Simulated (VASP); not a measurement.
Wanted: the native input for a VASP 6.6.1 run.

```
Task                   : single point
Functional             : PBEsol
Potentials or basis    : VASP PAW PBE potentials, release 64 (H, Br)
Cutoff                 : 500 eV
k mesh                 : 6 × 6 × 4
Occupations            : gaussian, width 0.05 eV
Spin                   : no spin polarisation
Dipole correction      : no
Further INCAR settings : ALGO = Normal; EDIFF = 1e-06; NBANDS = 16
```

The structure of HBr lies in POSCAR:

```
HBr
1.0
    3.0600000000     -2.7200000000      0.0000000000
    3.0600000000      2.7200000000      0.0000000000
    0.0000000000      0.0000000000      5.8947000000
H Br
2 2
Direct
    0.9250000000      0.0750000000      0.8210000000
    0.0750000000      0.9250000000      0.3210000000
    0.7500000000      0.2500000000      0.0000000000
    0.2500000000      0.7500000000      0.5000000000
```

This cell differs from its parent crystal: strain +0.000 along x and y, +0.050 along z.

These files were run (other wordings do the same):

INCAR

```
ALGO = Normal ; EDIFF = 1E-6
ENCUT = 500 ; GGA = PS
GGA_COMPAT = False ; ISIF = 2
ISMEAR = 0 ; LASPH = True
LCHARG = False ; LREAL = False
LWAVE = False ; NBANDS = 16
NELM = 120 ; PREC = Accurate
SIGMA = 0.05
```

KPOINTS

```
k-points
0
Gamma
  6 6 4
```

Potentials or basis: VASP PAW PBE potentials, release 64 (H, Br).

Command:

```console
$ cat potpaw_PBE.64/H/POTCAR potpaw_PBE.64/Br/POTCAR > POTCAR
$ mpirun -np 1 vasp_std > vasp.out
```

Results of the run:

```json
{
 "Pressure": "0.7 GPa",
 "Largest force": "0.800 eV/Å",
 "Band gap on the k mesh": "4.42 eV"
}
```

Caveat: the cell differs from its parent crystal (strain +0.000 along x and y, +0.050 along z); this functional lacks dispersion, which holds the molecules together, so the pressure and a relaxed volume are unreliable; the PAW data sets were made with another functional, which shifts forces and pressure a little.

Run time: 64 s on 1 thread of Intel Xeon 8481C, on a shared host, peak memory 0.22 GiB.
